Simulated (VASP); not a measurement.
**PtS2: single point with HSE06**

The system is PtS2, a slab with vacuum.

```
CELL_PARAMETERS angstrom
3.53800 0.00000 0.00000
-1.76900 3.06400 0.00000
0.00000 0.00000 29.68496
ATOMIC_POSITIONS crystal
Pt 0.00000 0.00000 0.30318
S 0.33333 0.66667 0.34494
S 0.66667 0.33333 0.26142
```

```yaml
Program: VASP 6.6.1
Task: single point
Functional: HSE06
Potentials_or_basis: VASP PAW PBE potentials, release 64 (Pt, S)
Cutoff: 520 eV
k_mesh: 6 × 6 × 1
Occupations: gaussian, width 0.01 eV
Spin: no spin polarisation
```

```json
{
 "Largest force": "0.334 eV/Å",
 "Band gap on the k mesh": "2.93 eV, indirect (least direct gap 2.99 eV)"
}
```

Forces on the atoms (eV/Å):
```
Pt   0.000  0.000  0.000
S    0.000  0.000 -0.334
S    0.000  0.000  0.334
```

Levels at points of the mesh, in eV from the valence-band top:
```csv
k point,band 9,band 10,band 11,band 12,band 13,band 14
"(0.00, 0.00, 0.00)",-0.59,-0.07,-0.07,4.20,4.20,6.39
"(0.50, 0.00, 0.00)",-2.05,-2.03,-1.47,3.88,4.00,6.71
```

Wall time 23 min on 1 thread of Intel(R) Xeon(R) Platinum 8488C (Sapphire Rapids) (shared host), peak memory 0.6 GiB.

Caveat: the PAW data sets were made with another functional, which shifts forces and pressure a little; spin-orbit coupling is left out, which moves the levels of the heavy elements.
